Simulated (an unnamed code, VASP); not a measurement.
One calculation of TiSi2, two programs

```
Ti Si
1.0
    -1.45409    1.68522    4.13751
     1.45409   -1.68522    4.13751
     1.45409    1.68522   -4.13751
Ti Si
1 2
Direct
  0.00000 0.00000 0.00000
  0.33093 0.33093 0.00000
  0.66907 0.66907 0.00000
```

Alike in both runs: functional LDA; k mesh 18 × 18 × 18; occupations gaussian, width 0.1 eV; no spin polarisation.

The unnamed code relaxed the structure, and its values are those at the end. VASP's run is a single point on that final structure, the one shown.

|  | VASP | unnamed code |
| --- | --- | --- |
| version | VASP 6.6.1 | unnamed code |
| potentials or method | VASP PAW LDA potentials, release 64 (Ti_sv, Si) | scalar-relativistic, plane waves, PAW |
| plane-wave cutoff (eV) | 520 | 520 |
| valence electrons in the cell | 20 | 20 |

VASP gave:

| Item | Value |
| --- | --- |
| gap on the k mesh at the Fermi level (eV) | none |
| pressure (GPa) | 0.2 |
| rms of the force components (eV/Å) | 0.004 |

Problem. Estimate the unnamed code's values.

Solution. gap on the k mesh at the Fermi level (eV): none; pressure (GPa): 0.0; rms of the force components (eV/Å): 0.002.

The unnamed code warns that its potentials were made for another functional, while VASP's fit it. LDA's correlation is that of Perdew and Zunger in VASP and of Perdew and Wang (1992) in the unnamed code. A gap of «none» marks a metal or a gap that the smearing closes.

Run times:

- unnamed code: 173 s of wall time on 2 threads of an Arm Neoverse N1, started by `dft run input.yaml --threads 2 --pin off --max-ram 4096MiB --backend cpu --events-out ev --progress --plain --runs-dir out`.

Each time is that of a single run on a host shared with other jobs, which can slow it. The unnamed code's time covers its whole relaxation, of 5 steps. The unnamed code was a development build. These times show the scale of the cost.
